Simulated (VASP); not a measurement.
# ZnS (P6_3mc) in VASP: dielectric tensor with LDA

Aim: the dielectric tensor of ZnS with LDA.

All numbers are computed with VASP 6.6.1; they aren't measurements. Logs are shortened: lines on timing, memory, paths and dates and some standing lists are left out, and cuts for length are marked.

## (1) The cell of the first run

It takes space group P6_3mc (No. 186, hexagonal). The conventional cell has a = 3.811 Å, b = 3.811 Å, c = 6.234 Å, α = 90.00°, β = 90.00°, γ = 120.00°. Zn (site symmetry 3m) has 4 S at 2.31 to 2.40 Å within 3.1 Å. Within 3.1 Å of S (site symmetry 3m) lie 4 Zn at 2.31 to 2.40 Å.

## (2) Dielectric tensor, LDA

File INCAR:

```
SYSTEM = ZnS
  ALGO = Normal
  EDIFF = 1E-8
  ENCUT = 400
  GGA = CA
  GGA_COMPAT = .FALSE.
  ISIF = 2
  ISMEAR = 0
  LASPH = .TRUE.
  LCHARG = .FALSE.
  LEPSILON = .TRUE.
  LREAL = .FALSE.
  LWAVE = .FALSE.
  NELM = 120
  PREC = Accurate
  SIGMA = 0.01
```

File KPOINTS:

```
k-points
0
G
  6 6 4
  0 0 0
```

File POSCAR:

```
ZnS
1.0
    3.8110000000      0.0000000000      0.0000000000
   -1.9055000000      3.3004230000      0.0000000000
    0.0000000000      0.0000000000      6.2340000000
Zn S
2 2
Direct
    0.3333333333      0.6666666667      0.0000000000
    0.6666666667      0.3333333333      0.5000000000
    0.3333333333      0.6666666667      0.3850000000
    0.6666666667      0.3333333333      0.8850000000
```

Potentials or basis: VASP PAW LDA potentials, release 64 (Zn, S).

The run is started by

```sh
$ cat potpaw_LDA.64/Zn/POTCAR potpaw_LDA.64/S/POTCAR > POTCAR
$ mpirun -np 1 vasp_std > vasp.out
```

OUTCAR:

```text
SYSTEM = ZnS
   EDIFF = 1E-8
   ENCUT = 400
   GGA = CA
   ISIF = 2
   ISMEAR = 0
   LASPH = .TRUE.
   LEPSILON = .TRUE.
   LREAL = .FALSE.
   NELM = 120
   PREC = Accurate

 ion  position               nearest neighbor table
   1  0.333  0.667  0.000-   4 2.31   4 2.31   4 2.31   3 2.40
   2  0.667  0.333  0.500-   3 2.31   3 2.31   3 2.31   4 2.40
   3  0.333  0.667  0.385-   2 2.31   2 2.31   2 2.31   1 2.40
   4  0.667  0.333  0.885-   1 2.31   1 2.31   1 2.31   2 2.40

  LATTYP: Found a hexagonal cell.
 ALAT       =     3.8110000000
 C/A-ratio  =     1.6357911309

  Lattice vectors:

 A1 = (   3.8110000000,   0.0000000000,   0.0000000000)
 A2 = (  -1.9055000000,   3.3004230000,   0.0000000000)
 A3 = (   0.0000000000,   0.0000000000,   6.2340000000)

Analysis of symmetry for initial positions (statically):
=====================================================================
 Subroutine PRICEL returns:
 Original cell was already a primitive cell.

 Routine SETGRP: Setting up the symmetry group for a
 hexagonal supercell.

 Subroutine GETGRP returns: Found 12 space group operations
 (whereof  6 operations were pure point group operations)
 out of a pool of 24 trial point group operations.

The static configuration has the point symmetry C_3v.
 The point group associated with its full space group is C_6v.

Analysis of symmetry for dynamics (positions and initial velocities):
=====================================================================
 Subroutine PRICEL returns:
 Original cell was already a primitive cell.

 Routine SETGRP: Setting up the symmetry group for a
 hexagonal supercell.

 Subroutine GETGRP returns: Found 12 space group operations
 (whereof  6 operations were pure point group operations)
 out of a pool of 24 trial point group operations.

The dynamic configuration has the point symmetry C_3v.
 The point group associated with its full space group is C_6v.

 Subroutine INISYM returns: Found 12 space group operations
 (whereof  6 operations are pure point group operations),
 and found     1 'primitive' translations

----------------------------------------------------------------------------------------

                                     Primitive cell

  volume of cell :      78.4107

  direct lattice vectors                    reciprocal lattice vectors
     3.811000000  0.000000000  0.000000000     0.262398321  0.151495733  0.000000000
    -1.905500000  3.300423000  0.000000000     0.000000000  0.302991465  0.000000000
     0.000000000  0.000000000  6.234000000     0.000000000  0.000000000  0.160410651

  length of vectors
     3.811000000  3.811000161  6.234000000     0.302991478  0.302991465  0.160410651

  position of ions in fractional coordinates (direct lattice)
     0.333333333  0.666666667  0.000000000
     0.666666667  0.333333333  0.500000000
     0.333333333  0.666666667  0.385000000
     0.666666667  0.333333333  0.885000000

  ion indices of the primitive-cell ions
   primitive index   ion index
                 1           1
                 2           2
                 3           3
                 4           4

----------------------------------------------------------------------------------------

 KPOINTS: k-points

Automatic generation of k-mesh.
 Grid dimensions read from file:
 generate k-points for:    6    6    4

 Generating k-lattice:

  Cartesian coordinates                     Fractional coordinates (reciprocal lattice)
     0.043733053  0.025249289  0.000000000     0.166666667  0.000000000  0.000000000
     0.000000000  0.050498578  0.000000000     0.000000000  0.166666667  0.000000000
     0.000000000  0.000000000  0.040102663     0.000000000  0.000000000  0.250000000

  Length of vectors
     0.050498580  0.050498578  0.040102663

  Shift w.r.t. Gamma in fractional coordinates (k-lattice)
     0.000000000  0.000000000  0.000000000

 Subroutine IBZKPT returns following result:
 ===========================================

 Found     21 irreducible k-points:

 Following reciprocal coordinates:
            Coordinates               Weight
  0.000000  0.000000  0.000000      1.000000
  0.166667  0.000000  0.000000      6.000000
  0.333333  0.000000  0.000000      6.000000
  0.500000  0.000000  0.000000      3.000000
  0.166667  0.166667  0.000000      6.000000
  0.333333  0.166667  0.000000     12.000000
[... 13 lines left out ...]
  0.333333  0.166667  0.500000     12.000000
  0.333333  0.333333  0.500000      2.000000
   k-points           NKPTS =     21   k-points in BZ     NKDIM =     21   number of bands    NBANDS=     22
   number of dos      NEDOS =    301   number of ions     NIONS =      4
   total plane-waves  NPLWV =  32928
   dimension x,y,z NGX =    28 NGY =   28 NGZ =   42
   dimension x,y,z NGXF=    56 NGYF=   56 NGZF=   84
   ions per type =               2   2
   NGX,Y,Z   is equivalent  to a cutoff of  12.21, 12.21, 11.20 a.u.
   NGXF,Y,Z  is equivalent  to a cutoff of  24.43, 24.43, 22.40 a.u.
 SYSTEM =  ZnS
   PREC   = accura    normal or accurate (medium, high low for compatibility)
   ISTART =      0    job   : 0-new  1-cont  2-samecut
   ICHARG =      2    charge: 1-file 2-atom 10-const
   ISPIN  =      1    spin polarized calculation?
   LNONCOLLINEAR =      F non collinear calculations
   LSORBIT =      F    spin-orbit coupling
   LASPH  =      T    aspherical Exc in radial PAW
   ENCUT  =  400.0 eV  29.40 Ry    5.42 a.u.   6.21  6.21 10.17*2*pi/ulx,y,z
   NELM   =    120;   NELMIN=  2; NELMDL= -5     # of ELM steps
   EDIFF  = 0.1E-07   stopping-criterion for ELM
   LREAL  =      F    real-space projection
   EDIFFG = 0.1E-06   stopping-criterion for IOM
   NSW    =      0    number of steps for IOM
   IBRION =     -1    ionic relax: 0-MD 1-quasi-New 2-CG
   NFREE  =      0    steps in history (QN), initial steepest desc. (CG)
   ISIF   =      2    stress and relaxation
   ISYM   =      2    0-nonsym 1-usesym 2-fastsym
   POTIM  = 0.5000    time-step for ionic-motion
   TEBEG  =    0.0;   TEEND  =   0.0 temperature during run
   PSTRESS=    0.0 pullay stress
   NELECT =      36.0000    total number of electrons
   NUPDOWN=      -1.0000    fix difference up-down
   EMIN   =  10.00;   EMAX   =-10.00  energy-range for DOS
   EFERMI =   0.00;   METHOD = LEGACY
   ISMEAR =     0;   SIGMA  =   0.01  broadening in eV -4-tet -1-fermi 0-gaus
   EFERMI_NEDOS =   21; number of points for ismear=-14 and -15
   IALGO  =     38    algorithm
   IMIX   =      4    mixing-type and parameters
     AMIX     =   0.40;   BMIX     =  1.00
     AMIX_MAG =   1.60;   BMIX_MAG =  1.00
  volume/ion in A,a.u.               =      19.60       132.29
  Fermi-wavevector in a.u.,A,eV,Ry     =   1.262943  2.386617 21.701646  1.595026
  Thomas-Fermi vector in A             =   2.396326
   LORBIT       =      0    0 simple, 1 ext, 2 COOP (PROOUT), +10 PAW based schemes
   GGA     = CA    functional components
   LHFCALC =     F    Hartree Fock is set to
   AEXX    =    0.0000 exact exchange contribution
   IVDW    =     0    specifies the selected vdW correction
   LEPSILON=     T    determine dielectric tensor
   LRPA    =     F    only Hartree local field effects (RPA)
 non-spin polarized calculation
 Gauss-broadening in eV      SIGMA  =   0.01
  energy-cutoff  :      400.00
  volume of cell :       78.41
 maximum number of plane-waves:      1448
 NGX is ok and might be reduce to    28

--------------------------------------- Ionic step        1  -------------------------------------------

 number of electron      35.9999958 magnetization

 E-fermi :   2.0784     XC(G=0): -10.0604

 val. band max:        1.9879417991   @ k =   0.0000   0.0000   0.0000
 cond. band min:       4.0057011051   @ k =   0.0000   0.0000   0.0000
 fundamental gap:      2.0177593060
 Fermi energy:         2.0784304332

 k-point     1 :       0.0000    0.0000    0.0000
  band No.  band energies     occupation
      1     -11.1789      2.00000
      2     -10.2317      2.00000
      3      -4.5421      2.00000
      4      -4.5421      2.00000
      5      -4.4801      2.00000
      6      -4.4801      2.00000
[... 514 lines left out ...]
     21       8.2666      0.00000
     22       8.2666      0.00000

  FORCE on cell =-STRESS in cart. coord.  units (eV):
  Direction    XX          YY          ZZ          XY          YZ          ZX
  --------------------------------------------------------------------------------------
  -------------------------------------------------------------------------------------
  Total       -1.6596699     -1.6596701     -2.4373148      0.0000000     -0.0000000      0.0000000
  in kB      -33.9122776    -33.9122814    -49.8020073      0.0000000     -0.0000000      0.0000000
  external PRESSURE =     -39.2088555 kB  Pullay stress =       0.0000000 kB

 VOLUME and BASIS-vectors are now :
 -----------------------------------------------------------------------------
  energy-cutoff  :      400.00
  volume of cell :       78.41
      direct lattice vectors                 reciprocal lattice vectors
     3.811000000  0.000000000  0.000000000     0.262398321  0.151495733  0.000000000
    -1.905500000  3.300423000  0.000000000     0.000000000  0.302991465  0.000000000
     0.000000000  0.000000000  6.234000000     0.000000000  0.000000000  0.160410651

 POSITION                                       TOTAL-FORCE (eV/Angst)
 -----------------------------------------------------------------------------------
     -0.00000      2.20028      0.00000        -0.000000      0.000000      0.298927
      1.90550      1.10014      3.11700         0.000000     -0.000000      0.298927
     -0.00000      2.20028      2.40009         0.000000     -0.000000     -0.298927
      1.90550      1.10014      5.51709        -0.000000     -0.000000     -0.298927
 -----------------------------------------------------------------------------------
    total drift:                               -0.000000     -0.000000     -0.000096

  FREE ENERGIE OF THE ION-ELECTRON SYSTEM (eV)
  ---------------------------------------------------
  free  energy   TOTEN  =       -16.3296192248 eV

  energy  without entropy=      -16.3296192248  energy(sigma->0) =      -16.32961922

 HEAD OF MICROSCOPIC STATIC DIELECTRIC TENSOR (INDEPENDENT PARTICLE, excluding Hartree and local field effects)
 ------------------------------------------------------
           6.927579     0.000000     0.000000
           0.000000     6.927580     0.000000
           0.000000     0.000000     6.758764
 ------------------------------------------------------

 Free energy of the ion-electron system (eV)
  ---------------------------------------------------
  ---------------------------------------------------
  free energy    TOTEN  =        -1.23404570 eV

  energy without entropy =       -1.23404570

------------------------ aborting loop because EDIFF is reached ----------------------------------------

--------------------------------------- Ionic step        2  -------------------------------------------

------------------------ aborting loop because EDIFF is reached ----------------------------------------

--------------------------------------- Ionic step        3  -------------------------------------------

 Free energy of the ion-electron system (eV)
  ---------------------------------------------------
  ---------------------------------------------------
  free energy    TOTEN  =        -1.20372433 eV

  energy without entropy =       -1.20372433

------------------------ aborting loop because EDIFF is reached ----------------------------------------

 PIEZOELECTRIC TENSOR FIELD DIRECTION 3  (e Angst)
 -----------------------------------------------------------------------------
     1.68746  0.00000  0.00000           ( -0.01296  0.00000  0.00000)
     0.00000  1.68746  0.00000           (  0.00000 -0.01296 -0.00000)
     0.00000  0.00000 -4.06489           (  0.00000 -0.00000  0.00461)

 PIEZOELECTRIC TENSOR FIELD DIRECTION 3  (C/m^2)
 -----------------------------------------------------------------------------
     0.34480  0.00000  0.00000
     0.00000  0.34480  0.00000
     0.00000  0.00000 -0.83059

 MACROSCOPIC STATIC DIELECTRIC TENSOR (including local field effects in DFT)
 ------------------------------------------------------
           6.420859     0.000000     0.000000
           0.000000     6.420860     0.000000
          -0.000000     0.000000     6.275643
 ------------------------------------------------------

 PIEZOELECTRIC TENSOR (including local field effects)  for field in x, y, z        (e  Angst)
          XX          YY          ZZ          XY          YZ          ZX
  --------------------------------------------------------------------------------
  x    -0.00000     0.00000    -0.00000     0.00000     0.00000     1.71041
  y     0.00000     0.00000    -0.00000     0.00000     1.71041     0.00000
  z     1.68746     1.68746    -4.06489     0.00000     0.00000     0.00000

 PIEZOELECTRIC TENSOR (including local field effects)  for field in x, y, z        (C/m^2)
          XX          YY          ZZ          XY          YZ          ZX
  --------------------------------------------------------------------------------
  x    -0.00000     0.00000    -0.00000     0.00000     0.00000     0.34949
  y     0.00000     0.00000    -0.00000     0.00000     0.34949     0.00000
  z     0.34480     0.34480    -0.83059     0.00000     0.00000     0.00000

 BORN EFFECTIVE CHARGES (including local field effects) (in |e|, cummulative output)
 ---------------------------------------------------------------------------------
 ion    1
    1     1.97467     0.00000     0.00000
    2     0.00000     1.97467     0.00000
    3     0.00000     0.00000     2.04603
 ion    2
    1     1.97467    -0.00000     0.00000
    2     0.00000     1.97467     0.00000
    3     0.00000    -0.00000     2.04603
 ion    3
    1    -1.97467     0.00000     0.00000
    2     0.00000    -1.97467     0.00000
    3    -0.00000     0.00000    -2.04603
 ion    4
    1    -1.97467     0.00000     0.00000
    2    -0.00000    -1.97467     0.00000
    3     0.00000     0.00000    -2.04603
```

It took 6.3 min on 1 thread of AMD EPYC 7R43 (Zen 3), shared host; peak memory 0.24 GiB.

Results:

* Band gap on the k mesh: 2.02 eV
* Electronic dielectric tensor (diagonal): 6.42, 6.42, 6.28
* Born charges (mean of the diagonal): Zn +2.00; S -2.00 e

Electronic dielectric tensor:
```
6.42 0.00 0.00
0.00 6.42 0.00
0.00 0.00 6.28
```

Born effective charge tensors (e):
atom 1, Zn
```
1.97 0.00 0.00
0.00 1.97 0.00
0.00 0.00 2.05
```
atom 2, Zn
```
1.97 0.00 0.00
0.00 1.97 0.00
0.00 0.00 2.05
```
atom 3, S
```
-1.97  0.00  0.00
 0.00 -1.97  0.00
 0.00  0.00 -2.05
```
atom 4, S
```
-1.97  0.00  0.00
 0.00 -1.97  0.00
 0.00  0.00 -2.05
```
